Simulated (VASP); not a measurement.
# O in VASP: single point with LDA

Aim: the single point of O with LDA.

Program: VASP 6.6.1. These are calculated values, not measurements. Logs are shortened: lines on timing, memory, paths and dates and some standing lists are left out, and cuts for length are marked.

## Step 1: The cell of the first run

The cell holds a disordered packing, 16 atoms: a = 7.218 Å, b = 7.218 Å, c = 7.218 Å, α = 90.00°, β = 90.00°, γ = 90.00°.

## Step 2: Single point, LDA, collinear spin, ferromagnetic start

File INCAR:

```
SYSTEM = O
  ALGO = Normal
  EDIFF = 1E-6
  ENCUT = 520
  GGA = CA
  GGA_COMPAT = .FALSE.
  ISIF = 2
  ISMEAR = -1
  ISPIN = 2
  LASPH = .TRUE.
  LCHARG = .FALSE.
  LORBIT = 11
  LREAL = .FALSE.
  LWAVE = .FALSE.
  MAGMOM = 0.54 0.54 0.55 0.55 0.55 0.55 0.54 0.55 0.55 0.55 0.55 0.55 0.55 0.55 0.54 0.55
  NBANDS = 66
  NELM = 200
  PREC = Accurate
  SIGMA = 0.02
```

File KPOINTS:

```
k-points
0
G
  1 1 1
  0 0 0
```

File POSCAR:

```
O
1.0
    7.2176520000      0.0000000000      0.0000000000
    0.0000000000      7.2176520000      0.0000000000
    0.0000000000      0.0000000000      7.2176520000
O
16
Direct
    0.2271375788      0.6571250595      0.2656681148
    0.1253039077      0.5684812734      0.1701799976
    0.1291555758      0.6658259500      0.7925292048
    0.1653584850      0.6338487918      0.6336409680
    0.3604219211      0.2816566939      0.6963206317
    0.3882703128      0.2935996360      0.5350354935
    0.9235967597      0.3355107728      0.9442544473
    0.9617393579      0.2460634012      0.8113996075
    0.6826181146      0.0208100917      0.3941725093
    0.6021348771      0.1036209560      0.2749232022
    0.6745268406      0.7707354137      1.0032487019
    0.5199613392      0.7080418951      0.9771044656
    0.2776110569      0.0144922476      0.0692607513
    0.1904913121      0.1153560742      0.1724106399
    0.6497126766      0.5439442079      0.5441381768
    0.6138284306      0.5738569829      0.3868709658
```

Potentials or basis: VASP PAW LDA potentials, release 64 (O).

The run is started by

```bash
$ cat potpaw_LDA.64/O/POTCAR > POTCAR
$ mpirun -np 1 vasp_gam > vasp.out
```

OUTCAR:

```text
SYSTEM = O
   EDIFF = 1E-6
   ENCUT = 520
   GGA = CA
   ISIF = 2
   ISMEAR = -1
   ISPIN = 2
   LASPH = .TRUE.
   LORBIT = 11
   LREAL = .FALSE.
   NELM = 200
   PREC = Accurate

 ion  position               nearest neighbor table
   1  0.227  0.657  0.266-   2 1.19
   2  0.125  0.568  0.170-   1 1.19
   3  0.129  0.666  0.793-   4 1.20
   4  0.165  0.634  0.634-   3 1.20
   5  0.360  0.282  0.696-   6 1.18
   6  0.388  0.294  0.535-   5 1.18
[... 8 lines left out ...]
  15  0.650  0.544  0.544-  16 1.18
  16  0.614  0.574  0.387-  15 1.18

  LATTYP: Found a simple cubic cell.
 ALAT       =     7.2176520000

  Lattice vectors:

 A1 = (   7.2176520000,   0.0000000000,   0.0000000000)
 A2 = (   0.0000000000,   7.2176520000,   0.0000000000)
 A3 = (   0.0000000000,   0.0000000000,   7.2176520000)

Analysis of symmetry for initial positions (statically):
=====================================================================
 Subroutine PRICEL returns:
 Original cell was already a primitive cell.

 Routine SETGRP: Setting up the symmetry group for a
 simple cubic supercell.

 Subroutine GETGRP returns: Found  1 space group operations
 (whereof  1 operations were pure point group operations)
 out of a pool of 48 trial point group operations.

The static configuration has the point symmetry C_1 .

Analysis of symmetry for dynamics (positions and initial velocities):
=====================================================================
 Subroutine PRICEL returns:
 Original cell was already a primitive cell.

 Routine SETGRP: Setting up the symmetry group for a
 simple cubic supercell.

 Subroutine GETGRP returns: Found  1 space group operations
 (whereof  1 operations were pure point group operations)
 out of a pool of 48 trial point group operations.

The dynamic configuration has the point symmetry C_1 .

Analysis of structural, dynamic, and magnetic symmetry:
=====================================================================
 Subroutine PRICEL returns:
 Original cell was already a primitive cell.

 Routine SETGRP: Setting up the symmetry group for a
 simple cubic supercell.

 Subroutine GETGRP returns: Found  1 space group operations
 (whereof  1 operations were pure point group operations)
 out of a pool of 48 trial point group operations.

The overall configuration has the point symmetry C_1 .

 Subroutine INISYM returns: Found  1 space group operations
 (whereof  1 operations are pure point group operations),
 and found     1 'primitive' translations

----------------------------------------------------------------------------------------

                                     Primitive cell

  volume of cell :     376.0000

  direct lattice vectors                    reciprocal lattice vectors
     7.217652000  0.000000000  0.000000000     0.138549212  0.000000000  0.000000000
     0.000000000  7.217652000  0.000000000     0.000000000  0.138549212  0.000000000
     0.000000000  0.000000000  7.217652000     0.000000000  0.000000000  0.138549212

  length of vectors
     7.217652000  7.217652000  7.217652000     0.138549212  0.138549212  0.138549212

  position of ions in fractional coordinates (direct lattice)
     0.227137579  0.657125059  0.265668115
     0.125303908  0.568481273  0.170179998
     0.129155576  0.665825950  0.792529205
     0.165358485  0.633848792  0.633640968
     0.360421921  0.281656694  0.696320632
     0.388270313  0.293599636  0.535035493
[... 8 lines left out ...]
     0.649712677  0.543944208  0.544138177
     0.613828431  0.573856983  0.386870966

  ion indices of the primitive-cell ions
   primitive index   ion index
                 1           1
                 2           2
                 3           3
                 4           4
                 5           5
                 6           6
[... 8 lines left out ...]
                15          15
                16          16

----------------------------------------------------------------------------------------

 KPOINTS: k-points

Automatic generation of k-mesh.
 Grid dimensions read from file:
 generate k-points for:    1    1    1

 Generating k-lattice:

  Cartesian coordinates                     Fractional coordinates (reciprocal lattice)
     0.138549212  0.000000000  0.000000000     1.000000000  0.000000000  0.000000000
     0.000000000  0.138549212  0.000000000     0.000000000  1.000000000  0.000000000
     0.000000000  0.000000000  0.138549212     0.000000000  0.000000000  1.000000000

  Length of vectors
     0.138549212  0.138549212  0.138549212

  Shift w.r.t. Gamma in fractional coordinates (k-lattice)
     0.000000000  0.000000000  0.000000000

 Subroutine IBZKPT returns following result:
 ===========================================

 Found      1 irreducible k-points:

 Following reciprocal coordinates:
            Coordinates               Weight
  0.000000  0.000000  0.000000      1.000000
   k-points           NKPTS =      1   k-points in BZ     NKDIM =      1   number of bands    NBANDS=     66
   number of dos      NEDOS =    301   number of ions     NIONS =     16
   total plane-waves  NPLWV = 157464
   dimension x,y,z NGX =    54 NGY =   54 NGZ =   54
   dimension x,y,z NGXF=   108 NGYF=  108 NGZF=  108
   ions per type =              16
   NGX,Y,Z   is equivalent  to a cutoff of  12.44, 12.44, 12.44 a.u.
   NGXF,Y,Z  is equivalent  to a cutoff of  24.88, 24.88, 24.88 a.u.
 SYSTEM =  O
   PREC   = accura    normal or accurate (medium, high low for compatibility)
   ISTART =      0    job   : 0-new  1-cont  2-samecut
   ICHARG =      2    charge: 1-file 2-atom 10-const
   ISPIN  =      2    spin polarized calculation?
   LNONCOLLINEAR =      F non collinear calculations
   LSORBIT =      F    spin-orbit coupling
   LASPH  =      T    aspherical Exc in radial PAW
   ENCUT  =  520.0 eV  38.22 Ry    6.18 a.u.  13.42 13.42 13.42*2*pi/ulx,y,z
   NELM   =    200;   NELMIN=  2; NELMDL= -5     # of ELM steps
   EDIFF  = 0.1E-05   stopping-criterion for ELM
   LREAL  =      F    real-space projection
   EDIFFG = 0.1E-04   stopping-criterion for IOM
   NSW    =      0    number of steps for IOM
   IBRION =     -1    ionic relax: 0-MD 1-quasi-New 2-CG
   NFREE  =      0    steps in history (QN), initial steepest desc. (CG)
   ISIF   =      2    stress and relaxation
   ISYM   =      2    0-nonsym 1-usesym 2-fastsym
   POTIM  = 0.5000    time-step for ionic-motion
   TEBEG  =    0.0;   TEEND  =   0.0 temperature during run
   PSTRESS=    0.0 pullay stress
   NELECT =      96.0000    total number of electrons
   NUPDOWN=      -1.0000    fix difference up-down
   EMIN   =  10.00;   EMAX   =-10.00  energy-range for DOS
   EFERMI =   0.00;   METHOD = LEGACY
   ISMEAR =    -1;   SIGMA  =   0.02  broadening in eV -4-tet -1-fermi 0-gaus
   EFERMI_NEDOS =   21; number of points for ismear=-14 and -15
   IALGO  =     38    algorithm
   IMIX   =      4    mixing-type and parameters
     AMIX     =   0.40;   BMIX     =  1.00
     AMIX_MAG =   1.60;   BMIX_MAG =  1.00
  volume/ion in A,a.u.               =      23.50       158.59
  Fermi-wavevector in a.u.,A,eV,Ry     =   1.038570  1.962614 14.675633  1.078629
  Thomas-Fermi vector in A             =   2.173061
   LORBIT       =     11    0 simple, 1 ext, 2 COOP (PROOUT), +10 PAW based schemes
   GGA     = CA    functional components
   LHFCALC =     F    Hartree Fock is set to
   AEXX    =    0.0000 exact exchange contribution
   IVDW    =     0    specifies the selected vdW correction
   LEPSILON=     F    determine dielectric tensor
   LRPA    =     F    only Hartree local field effects (RPA)
 spin polarized calculation
  energy-cutoff  :      520.00
  volume of cell :      376.00
 maximum number of plane-waves:      5066
 NGX is ok and might be reduce to    54

 number of electron      96.0000000 magnetization       8.7600000

 number of electron      96.0000014 magnetization      16.0001623

 Free energy of the ion-electron system (eV)
  ---------------------------------------------------
  ext. energy  EPLUGINS =         0.00000000
  ---------------------------------------------------
  free energy    TOTEN  =       -84.19477454 eV

  energy without entropy =      -84.19477454  energy(sigma->0) =      -84.19477454

 E-fermi :  -2.9053     XC(G=0):  -6.4696

 val. band max:       -3.4328841012   @ k =   0.0000   0.0000   0.0000
 cond. band min:      -2.1752882745   @ k =   0.0000   0.0000   0.0000
 fundamental gap:      1.2575958267
 Fermi energy:        -2.9053393525

 spin component 1

 k-point     1 :       0.0000    0.0000    0.0000
  band No.  band energies     occupation
      1     -30.6945      1.00000
      2     -30.6012      1.00000
      3     -30.4928      1.00000
      4     -30.3188      1.00000
      5     -30.3134      1.00000
      6     -30.2753      1.00000
[... 52 lines left out ...]
     59       3.7314      0.00000
     60       4.1064      0.00000
 Fermi energy:        -2.9053393525

 spin component 2

 k-point     1 :       0.0000    0.0000    0.0000
  band No.  band energies     occupation
      1     -29.4859      1.00000
      2     -29.3898      1.00000
      3     -29.2814      1.00000
      4     -29.1017      1.00000
      5     -29.0976      1.00000
      6     -29.0584      1.00000
[... 52 lines left out ...]
     59       4.1571      0.00000
     60       4.5856      0.00000
 [bands above 60 left out]

------------------------ aborting loop because EDIFF is reached ----------------------------------------

  FORCE on cell =-STRESS in cart. coord.  units (eV):
  Direction    XX          YY          ZZ          XY          YZ          ZX
  --------------------------------------------------------------------------------------
  -------------------------------------------------------------------------------------
  Total        1.7969187      1.9456554     13.1319447     -0.0231752      1.2441352      0.6572118
  in kB        7.6568686      8.2906519     55.9566636     -0.0987520      5.3013973      2.8004518
  external PRESSURE =      23.9680614 kB  Pullay stress =       0.0000000 kB

 VOLUME and BASIS-vectors are now :
 -----------------------------------------------------------------------------
  energy-cutoff  :      520.00
  volume of cell :      376.00
      direct lattice vectors                 reciprocal lattice vectors
     7.217652000  0.000000000  0.000000000     0.138549212  0.000000000  0.000000000
     0.000000000  7.217652000  0.000000000     0.000000000  0.138549212  0.000000000
     0.000000000  0.000000000  7.217652000     0.000000000  0.000000000  0.138549212

 POSITION                                       TOTAL-FORCE (eV/Angst)
 -----------------------------------------------------------------------------------
      1.63940      4.74290      1.91750         1.547802      1.340355      1.383306
      0.90440      4.10310      1.22830        -1.518026     -1.337679     -1.377858
      0.93220      4.80570      5.72020        -0.408857      0.367776      1.889966
      1.19350      4.57490      4.57340         0.419594     -0.357366     -1.841983
      2.60140      2.03290      5.02580        -0.566413     -0.222117      3.259553
      2.80240      2.11910      3.86170         0.418989      0.113817     -3.219167
[... 8 lines left out ...]
      4.68940      3.92600      3.92740         0.824070     -0.492969      3.170323
      4.43040      4.14190      2.79230        -0.696342      0.638135     -3.177308
 -----------------------------------------------------------------------------------
    total drift:                               -0.003775      0.002071     -0.002587

  FREE ENERGIE OF THE ION-ELECTRON SYSTEM (eV)
  ---------------------------------------------------
  free  energy   TOTEN  =       -84.1947745369 eV

  energy  without entropy=      -84.1947745369  energy(sigma->0) =      -84.19477454

 total charge

# of ion       s       p       d       tot
------------------------------------------
    1        1.603   3.331   0.000   4.934
    2        1.604   3.328   0.000   4.932
    3        1.604   3.318   0.000   4.921
    4        1.603   3.321   0.000   4.925
    5        1.603   3.344   0.000   4.947
    6        1.604   3.345   0.000   4.949
[... 8 lines left out ...]
   15        1.603   3.347   0.000   4.950
   16        1.604   3.342   0.000   4.945
--------------------------------------------------
tot         25.647  53.155   0.000  78.802

 magnetization (x)

# of ion       s       p       d       tot
------------------------------------------
    1        0.008   0.795   0.000   0.804
    2        0.008   0.792   0.000   0.801
    3        0.008   0.798   0.000   0.807
    4        0.008   0.791   0.000   0.799
    5        0.008   0.791   0.000   0.799
    6        0.008   0.791   0.000   0.798
[... 8 lines left out ...]
   15        0.008   0.788   0.000   0.796
   16        0.008   0.793   0.000   0.801
--------------------------------------------------
tot          0.131  12.697   0.000  12.828
```

Wall time 55 s (1 thread of Intel Xeon 8481C, shared host); peak memory 0.32 GiB.

What came out:

| Item | Value |
| --- | --- |
| Free energy | -84.1948 eV |
| Pressure | 2.4 GPa |
| Largest force | 3.316 eV/Å |
| Net moment | 16.00 μB per cell |
| Site moments | O +0.80, +0.81 (each value once) μB |
| Valence electrons inside the program's atomic spheres | O 4.93, 4.92, 4.95, 4.94, 4.89 (each value once) |

Forces on the atoms (eV/Å):
```
O    1.548  1.340  1.383
O   -1.518 -1.338 -1.378
O   -0.409  0.368  1.890
O    0.420 -0.357 -1.842
O   -0.566 -0.222  3.260
O    0.419  0.114 -3.219
O   -0.742  1.578  2.336
O    0.687 -1.576 -2.339
O    0.922 -0.979  1.392
O   -0.878  0.958 -1.426
O    0.220  0.082  0.056
O   -0.216 -0.111 -0.062
O    0.185 -0.252 -0.288
O   -0.198  0.250  0.245
O    0.824 -0.493  3.170
O   -0.696  0.638 -3.177
```

Stress tensor (GPa, compression positive):
```
 0.77 -0.01  0.28
-0.01  0.83  0.53
 0.28  0.53  5.60
```

Levels at points of the mesh, in eV from the Fermi level:
Spin up:
```csv
k point,band 53,band 54,band 55,band 56,band 57,band 58,band 59,band 60
"(0.00, 0.00, 0.00)",-0.63,-0.59,-0.57,-0.53,5.02,6.60,6.64,7.01
```
Spin down:
| k point | band 37 | band 38 | band 39 | band 40 | band 41 | band 42 | band 43 | band 44 |
| --- | --- | --- | --- | --- | --- | --- | --- | --- |
| (0.00, 0.00, 0.00) | -5.85 | -5.85 | -5.83 | -5.75 | 0.73 | 0.78 | 0.81 | 0.90 |

Caveat: the k points lie up to 0.87 Å⁻¹ apart, too coarse for converged energies, forces and pressures; the standard files for N, O and F lose accuracy on very short bonds.
